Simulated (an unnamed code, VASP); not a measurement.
**One calculation of Cu, two programs**

The input INCAR:

```
SYSTEM = Cu
ALGO = Fast
EDIFF = 1E-6
EDIFFG = -0.05
ENCUT = 600
GGA = PS
IBRION = 2
ISIF = 3
ISMEAR = 0
LASPH = .True.
LCHARG = .False.
LREAL = .False.
LWAVE = .False.
NELM = 100
NSW = 80
PREC = Accurate
SIGMA = 0.1
```

KPOINTS

```
k-points
0
Gamma
  12 12 12
  0 0 0
```

Contents of POSCAR:

```
Cu
1.0
    1.3459283989      0.7770721234      6.5868449208
   -1.3459283989      0.7770721234      6.5868449208
    0.0000000000     -1.5541442469      6.5868449207
Cu
3
Direct
    0.0000000000      0.0000000000      0.0000000000
    0.7776871195      0.7776871195      0.7776871195
    0.2223128805      0.2223128805      0.2223128805
```

Input for the unnamed code:

```yaml
crystal:
  lattice:
    - [1.3459283989, 0.7770721234, 6.5868449208]
    - [-1.3459283989, 0.7770721234, 6.5868449208]
    - [0.0, -1.5541442469, 6.5868449207]
  atoms:
    - { symbol: Cu, position: [0.0, 0.0, 0.0] }
    - { symbol: Cu, position: [0.7776871195, 0.7776871195, 0.7776871195] }
    - { symbol: Cu, position: [0.2223128805, 0.2223128805, 0.2223128805] }
basis:
  ecutwfc: 420
kpoints:
  mp_grid: { grid: [12, 12, 12] }
hamiltonian:
  xc: pbesol
scf:
  occupations: { method: gaussian, width: 0.1 }
output:
  forces: true
  stress: true
  eigenvalues: true
relax:
  adjacent_minimum: "off"
  f_tol: 0.05
  max_steps: 60
  cell: { stress_tol: 0.5 }
```

Alike in both runs: task relaxation of cell and atoms; functional PBEsol; k mesh 12 × 12 × 12; occupations gaussian, width 0.1 eV; no spin polarisation.

```csv
,VASP,unnamed code
version,VASP 6.6.1,unnamed code
potentials or method,"VASP PAW PBE potentials, release 64 (Cu)","scalar-relativistic, plane waves, PAW"
plane-wave cutoff (eV),600,420
valence electrons in the cell,33,57
```

The unnamed code gave:

```
gap on the k mesh at the Fermi level, each at its own relaxed structure (eV)  : none
relaxed volume (Å³/atom)                                                      : 11.31
relaxed length of the cell vector where the two differ most in proportion (Å) : 6.325
```

Question: Which values does VASP return?

Answer: gap on the k mesh at the Fermi level, each at its own relaxed structure (eV): none; relaxed volume (Å³/atom): 11.41; relaxed length of the cell vector where the two differ most in proportion (Å): 6.345.

VASP's potentials were made for PBE, not for PBEsol. A gap of «none» marks a metal or a gap that the smearing closes. VASP's potentials hold 33 valence electrons a cell and the unnamed code's 57, so a difference there can come from the potentials and not from the codes.

Noted on VASP's run: the volume moved by over 15 %.

Cost of the runs:

|  | unnamed code | VASP |
| --- | --- | --- |
| wall time | 73 s | not given |
| run on | 1 thread | 1 core |
| processor | Arm Neoverse V2 | Intel Xeon 6975P-C (Granite Rapids) |
| launch command | `dft run input.yaml --threads 1 --pin off --max-ram 2560MiB --backend cpu --events-out ev --progress --plain --runs-dir out` | `mpirun -np 1 vasp_std > vasp.out` |

Each time is that of a single run on a host shared with other jobs, which can slow it. The unnamed code's time covers its whole relaxation, of 6 steps. The unnamed code was a development build.
